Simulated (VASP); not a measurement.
# AlN (P6_3mc) in VASP: single point with LDA

Aim: the single point of AlN with LDA.

Everything below comes from runs of VASP 6.6.1. Logs are shortened: lines on timing, memory, paths and dates and some standing lists are left out, and cuts for length are marked.

### Step 1. The cell of the first run

The structure is hexagonal, space group P6_3mc (No. 186). Conventional cell: a = 3.114 Å, b = 3.114 Å, c = 4.984 Å, α = 90.00°, β = 90.00°, γ = 120.00°. Within 2.5 Å of Al (site symmetry 3m) lie 4 N at 1.89 to 1.90 Å. N (site symmetry 3m) has 4 Al at 1.89 to 1.90 Å within 2.5 Å.

### Step 2. Single point, LDA

INCAR

```
  ALGO = Normal
  EDIFF = 1E-6
  ENCUT = 600
  GGA = CA
  GGA_COMPAT = F
  ISIF = 2
  ISMEAR = -1
  LASPH = T
  LCHARG = F
  LREAL = F
  LWAVE = F
  NBANDS = 16
  NELM = 120
  PREC = Accurate
  SIGMA = 0.05
```

KPOINTS

```
k-points
0
Gamma
  9 9 5
```

POSCAR

```
AlN
1.0
    3.1138160000      0.0000000000      0.0000000000
   -1.5569080000      2.6966440000      0.0000000000
    0.0000000000      0.0000000000      4.9835290000
Al N
2 2
Direct
    0.6666670000      0.3333330000      0.4969990000
    0.3333330000      0.6666670000      0.9970000000
    0.3333330000      0.6666670000      0.3790010000
    0.6666670000      0.3333330000      0.8790000000
```

Potentials or basis: VASP PAW LDA potentials, release 64 (Al, N).

The run is started by

```bash
$ cat potpaw_LDA.64/Al/POTCAR potpaw_LDA.64/N/POTCAR > POTCAR
$ mpirun -np 1 vasp_std > vasp.out
```

OUTCAR:

```text
EDIFF = 1E-6
   ENCUT = 600
   GGA = CA
   ISIF = 2
   ISMEAR = -1
   LASPH = T
   LREAL = F
   NELM = 120
   PREC = Accurate

 ion  position               nearest neighbor table
   1  0.667  0.333  0.497-   3 1.89   3 1.89   3 1.89   4 1.90   2 3.07   2 3.07   2 3.07   2 3.07
                             2 3.07   2 3.07
   2  0.333  0.667  0.997-   4 1.89   4 1.89   4 1.89   3 1.90   1 3.07   1 3.07   1 3.07   1 3.07
                             1 3.07   1 3.07
   3  0.333  0.667  0.379-   1 1.89   1 1.89   1 1.89   2 1.90
   4  0.667  0.333  0.879-   2 1.89   2 1.89   2 1.89   1 1.90

  LATTYP: Found a hexagonal cell.
 ALAT       =     3.1138160000
 C/A-ratio  =     1.6004571240

  Lattice vectors:

 A1 = (   3.1138160000,   0.0000000000,   0.0000000000)
 A2 = (  -1.5569080000,   2.6966440000,   0.0000000000)
 A3 = (   0.0000000000,   0.0000000000,   4.9835290000)

Analysis of symmetry for initial positions (statically):
=====================================================================
 Subroutine PRICEL returns:
 Original cell was already a primitive cell.

 Routine SETGRP: Setting up the symmetry group for a
 hexagonal supercell.

 Subroutine GETGRP returns: Found 12 space group operations
 (whereof  6 operations were pure point group operations)
 out of a pool of 24 trial point group operations.

The static configuration has the point symmetry C_3v.
 The point group associated with its full space group is C_6v.

Analysis of symmetry for dynamics (positions and initial velocities):
=====================================================================
 Subroutine PRICEL returns:
 Original cell was already a primitive cell.

 Routine SETGRP: Setting up the symmetry group for a
 hexagonal supercell.

 Subroutine GETGRP returns: Found 12 space group operations
 (whereof  6 operations were pure point group operations)
 out of a pool of 24 trial point group operations.

The dynamic configuration has the point symmetry C_3v.
 The point group associated with its full space group is C_6v.

 Subroutine INISYM returns: Found 12 space group operations
 (whereof  6 operations are pure point group operations),
 and found     1 'primitive' translations

----------------------------------------------------------------------------------------

                                     Primitive cell

[... 94 lines left out ...]
   EDIFF  = 0.1E-05   stopping-criterion for ELM
   LREAL  =      F    real-space projection
   EDIFFG = 0.1E-04   stopping-criterion for IOM
   NSW    =      0    number of steps for IOM
   IBRION =     -1    ionic relax: 0-MD 1-quasi-New 2-CG
   NFREE  =      0    steps in history (QN), initial steepest desc. (CG)
   ISIF   =      2    stress and relaxation
   ISYM   =      2    0-nonsym 1-usesym 2-fastsym
   POTIM  = 0.5000    time-step for ionic-motion
   TEBEG  =    0.0;   TEEND  =   0.0 temperature during run
   PSTRESS=    0.0 pullay stress
   NELECT =      16.0000    total number of electrons
   NUPDOWN=      -1.0000    fix difference up-down
   EMIN   =  10.00;   EMAX   =-10.00  energy-range for DOS
   EFERMI =   0.00;   METHOD = LEGACY
   ISMEAR =    -1;   SIGMA  =   0.05  broadening in eV -4-tet -1-fermi 0-gaus
   EFERMI_NEDOS =   21; number of points for ismear=-14 and -15
   IALGO  =     38    algorithm
   IMIX   =      4    mixing-type and parameters
     AMIX     =   0.40;   BMIX     =  1.00
     AMIX_MAG =   1.60;   BMIX_MAG =  1.00
  volume/ion in A,a.u.               =      10.46        70.60
  Fermi-wavevector in a.u.,A,eV,Ry     =   1.188220  2.245411 19.209624  1.411868
  Thomas-Fermi vector in A             =   2.324355
   LORBIT       =      0    0 simple, 1 ext, 2 COOP (PROOUT), +10 PAW based schemes
   GGA     = CA    functional components
   LHFCALC =     F    Hartree Fock is set to
   AEXX    =    0.0000 exact exchange contribution
   IVDW    =     0    specifies the selected vdW correction
   LEPSILON=     F    determine dielectric tensor
   LRPA    =     F    only Hartree local field effects (RPA)
 non-spin polarized calculation
  energy-cutoff  :      600.00
  volume of cell :       41.85
 maximum number of plane-waves:      1418
 NGX is ok and might be reduce to    28

 number of electron      16.0000000 magnetization

 Free energy of the ion-electron system (eV)
  ---------------------------------------------------
  ext. energy  EPLUGINS =         0.00000000
  ---------------------------------------------------
  free energy    TOTEN  =       -32.83086405 eV

  energy without entropy =      -32.83086405  energy(sigma->0) =      -32.83086405

 E-fermi :   6.8376     XC(G=0): -11.2373

 val. band max:        5.8787418796   @ k =   0.0000   0.0000   0.0000
 cond. band min:      10.0856505725   @ k =   0.0000   0.0000   0.0000
 fundamental gap:      4.2069086929
 Fermi energy:         6.8375605028

 k-point     1 :       0.0000    0.0000    0.0000
  band No.  band energies     occupation
      1      -9.1467      2.00000
      2      -6.9302      2.00000
      3      -0.1648      2.00000
      4       4.9995      2.00000
      5       4.9995      2.00000
      6       5.6555      2.00000
[... 433 lines left out ...]
      3       1.1708      2.00000
      4       1.5503      2.00000
      5       1.5503      2.00000
      6       3.0569      2.00000
[... 8 lines left out ...]
     15      18.7516      0.00000
     16      20.8423      0.00000

 [... further k-points ...]

------------------------ aborting loop because EDIFF is reached ----------------------------------------

  FORCE on cell =-STRESS in cart. coord.  units (eV):
  Direction    XX          YY          ZZ          XY          YZ          ZX
  --------------------------------------------------------------------------------------
  -------------------------------------------------------------------------------------
  Total       -1.1867665     -1.1867667     -1.1081369      0.0000000      0.0000000      0.0000000
  in kB      -45.4383251    -45.4383333    -42.4277932      0.0000000      0.0000000      0.0000000
  external PRESSURE =     -44.4348172 kB  Pullay stress =       0.0000000 kB

 VOLUME and BASIS-vectors are now :
 -----------------------------------------------------------------------------
  energy-cutoff  :      600.00
  volume of cell :       41.85
      direct lattice vectors                 reciprocal lattice vectors
     3.113816000  0.000000000  0.000000000     0.321149355  0.185415650  0.000000000
    -1.556908000  2.696644000  0.000000000     0.000000000  0.370831300  0.000000000
     0.000000000  0.000000000  4.983529000     0.000000000  0.000000000  0.200661018

 POSITION                                       TOTAL-FORCE (eV/Angst)
 -----------------------------------------------------------------------------------
      1.55691      0.89888      2.47681         0.000000      0.000000      0.011221
     -0.00000      1.79776      4.96858        -0.000000      0.000000      0.011221
     -0.00000      1.79776      1.88876        -0.000000      0.000000     -0.011221
      1.55691      0.89888      4.38052         0.000000     -0.000000     -0.011221
 -----------------------------------------------------------------------------------
    total drift:                               -0.000850      0.000491      0.000456

  FREE ENERGIE OF THE ION-ELECTRON SYSTEM (eV)
  ---------------------------------------------------
  free  energy   TOTEN  =       -32.8308640467 eV

  energy  without entropy=      -32.8308640466  energy(sigma->0) =      -32.83086405
```

OSZICAR:

```text
N       E                     dE             d eps       ncg     rms          rms(c)
DAV:   1     0.439603430657E+02    0.43960E+02   -0.79557E+03  1152   0.101E+03
DAV:   2    -0.341513152311E+02   -0.78112E+02   -0.70708E+02  1632   0.186E+02
DAV:   3    -0.378495222070E+02   -0.36982E+01   -0.36848E+01  1464   0.413E+01
DAV:   4    -0.378693186180E+02   -0.19796E-01   -0.19795E-01  1480   0.367E+00
DAV:   5    -0.378695168890E+02   -0.19827E-03   -0.19827E-03  1408   0.355E-01    0.122E+01
DAV:   6    -0.329436339201E+02    0.49259E+01   -0.11420E+01  1200   0.240E+01    0.430E+00
DAV:   7    -0.328923426765E+02    0.51291E-01   -0.50512E-01  1424   0.480E+00    0.279E+00
DAV:   8    -0.328335449730E+02    0.58798E-01   -0.70843E-02  1248   0.223E+00    0.350E-01
DAV:   9    -0.328307547233E+02    0.27902E-02   -0.57748E-03  1432   0.546E-01    0.221E-01
DAV:  10    -0.328309124503E+02   -0.15773E-03   -0.62046E-04  1280   0.157E-01    0.110E-01
DAV:  11    -0.328308645943E+02    0.47856E-04   -0.83337E-05  1360   0.675E-02    0.203E-02
DAV:  12    -0.328308640467E+02    0.54761E-06   -0.16364E-06  1248   0.103E-02
   1 F= -.32830864E+02 E0= -.32830864E+02  d E =-.639213E-10
```

It took 18 s on 1 thread of Intel Xeon (Emerald Rapids), shared host; peak memory 0.16 GiB.

Results:

```yaml
Free_energy: -32.8309 eV
Pressure: -4.4 GPa
Largest_force: 0.011 eV/Å
Band_gap_on_the_k_mesh: 4.21 eV
```

Forces in eV/Å, atoms in the order of the input:
```
Al   0.000  0.000  0.011
Al   0.000  0.000  0.011
N    0.000  0.000 -0.011
N    0.000  0.000 -0.011
```

Stress tensor (GPa, compression positive):
```
-4.54  0.00  0.00
 0.00 -4.54  0.00
 0.00  0.00 -4.24
```

Caveat: the cell stands under tension.
